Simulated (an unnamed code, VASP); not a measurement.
One calculation of Ta, two programs

INCAR

```
ALGO = Normal
EDIFF = 1E-6
ENCUT = 520
GGA = CA
ISIF = 2
ISMEAR = -1
LASPH = True
LCHARG = True
LELF = True
LREAL = False
LVHAR = True
LWAVE = False
NBANDS = 12
NELM = 100
PREC = Accurate
SIGMA = 0.1
```

Contents of KPOINTS:

```
k-points
0
Gamma
  13 13 13
```

Contents of POSCAR:

```
Ta
1.0
    2.5718004957      0.0000000000      0.0000000000
    0.0000000000      2.5718004957      0.0000000000
    0.0000000000      0.0000000000      2.5718004957
Ta
1
Direct
    0.0000000000      0.0000000000      0.0000000000
```

Input for the unnamed code:

```yaml
crystal:
  lattice:
    - [2.5718004957, 0.0, 0.0]
    - [0.0, 2.5718004957, 0.0]
    - [0.0, 0.0, 2.5718004957]
  atoms:
    - { symbol: Ta, position: [0.0, 0.0, 0.0] }
hamiltonian:
  xc: lda
  pseudopotentials:
    kind: paw
    paw:
      Ta: "pseudopotentials/Ta.paw"
basis:
  ecutwfc: 420
  fft_grid_basis: typed
kpoints:
  mp_grid: { grid: [13, 13, 13], shift: [0, 0, 0] }
magnetization:
  spin_polarized: false
scf:
  occupations: { method: fermi_dirac, width: 0.1 }
  lower_state_search: "off"
output:
  stress: true
  write_density: true
  write_potential: true
  elf: true
  volumetric_format: npy
```

Alike in both runs: task single point; functional LDA; k mesh 13 × 13 × 13; occupations fermi-dirac, width 0.1 eV; no spin polarisation.

```csv
,VASP,unnamed code
version,VASP 6.6.1,unnamed code
potentials or method,"VASP PAW LDA potentials, release 64 (Ta_pv), cutoff 520 eV","plane waves (420 eV) with PAW, scalar-relativistic"
valence electrons in the cell,11,13
```

```tsv
	VASP	unnamed code	unnamed code less VASP
pressure (GPa)	27.9	26.8	-1.15
```

LDA's correlation is that of Perdew and Zunger in VASP and of Perdew and Wang (1992) in the unnamed code. VASP's potentials hold 11 valence electrons a cell and the unnamed code's 13, so a difference there can come from the potentials and not from the codes.

Spin-orbit coupling is off throughout.
